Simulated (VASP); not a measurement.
**NbN: single point with PBE**

Crystal: NbN.

```
CELL_PARAMETERS angstrom
0.00000 2.21072 2.21072
2.21072 0.00000 2.21072
2.21072 2.21072 0.00000
ATOMIC_POSITIONS crystal
Nb 0.00000 0.00000 0.00000
N 0.50000 0.50000 0.50000
```

```json
{"Program": "VASP 6.6.1", "Task": "single point", "Functional": "PBE", "Potentials or basis": "VASP PAW PBE potentials, release 64 (Nb_sv, N)", "Cutoff": "520 eV", "k mesh": "16 × 16 × 16", "Occupations": "gaussian, width 0.1 eV", "Spin": "no spin polarisation", "Dipole correction": "no", "k mesh for the DOS": "24 × 24 × 24", "Occupations for the DOS": "tetrahedron", "Further INCAR settings": "ALGO = Normal; EDIFF = 1e-06; NBANDS = 16"}
```

* Valence electrons inside the program's atomic spheres: Nb 10.62; N 3.74

Levels at points of the mesh, in eV from the Fermi level:
| k point | band 7 | band 8 | band 9 | band 10 | band 11 | band 12 |
| --- | --- | --- | --- | --- | --- | --- |
| (0.00, 0.00, 0.00) | -3.27 | -3.27 | -1.95 | -1.95 | -1.95 | -0.13 |
| (0.50, 0.00, 0.00) | -6.92 | -6.92 | 1.44 | 1.44 | 1.93 | 4.48 |
| (0.50, 0.50, 0.00) | -4.92 | -3.95 | -3.95 | 1.56 | 2.71 | 2.71 |

Run time: 67 s on 1 thread of Intel(R) Xeon(R) Platinum 8259CL CPU @ 2.50GHz (Skylake/Cascade Lake), with other jobs on the host, peak memory 0.25 GiB.
